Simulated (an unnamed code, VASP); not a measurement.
Two plane-wave programs on C

```
C
1.0
     2.43284    0.00000    0.00000
    -1.21642    2.10690    0.00000
     0.00000    0.00000    2.73433
C
3
Direct
  0.00000 0.50000 0.66667
  0.50000 0.50000 0.33333
  0.50000 0.00000 0.00000
```

Alike in both runs: task single point; functional PBE; k mesh 9 × 9 × 6; occupations gaussian, width 0.1 eV; no spin polarisation.

```csv
,VASP,unnamed code
version,VASP 6.6.1,unnamed code
potentials or method,"VASP PAW PBE potentials, release 64 (C)","scalar-relativistic, plane waves, PAW"
plane-wave cutoff (eV),600,420
valence electrons in the cell,12,12
```

```csv
,VASP,unnamed code,unnamed code less VASP
gap on the k mesh at the Fermi level (eV),2.21,2.23,+0.021
least direct gap on the mesh (eV),6.20,6.21,+0.004
```

Time and hardware:

|  | VASP | unnamed code |
| --- | --- | --- |
| wall time | not given | 0.48 s |
| run on | 1 core | 1 thread |
| processor | Intel Xeon 8481C | Intel Xeon Gold 6455B (Sapphire Rapids) |
| launch command | `mpirun -np 1 vasp_std > vasp.out` | `dft run input.yaml --threads 1 --pin off --max-ram 2048MiB --backend cpu --events-out ev --progress --plain --runs-dir out` |

Each time is that of a single run on a host shared with other jobs, which can slow it. A time includes anything else that the run computed. The unnamed code was a development build.
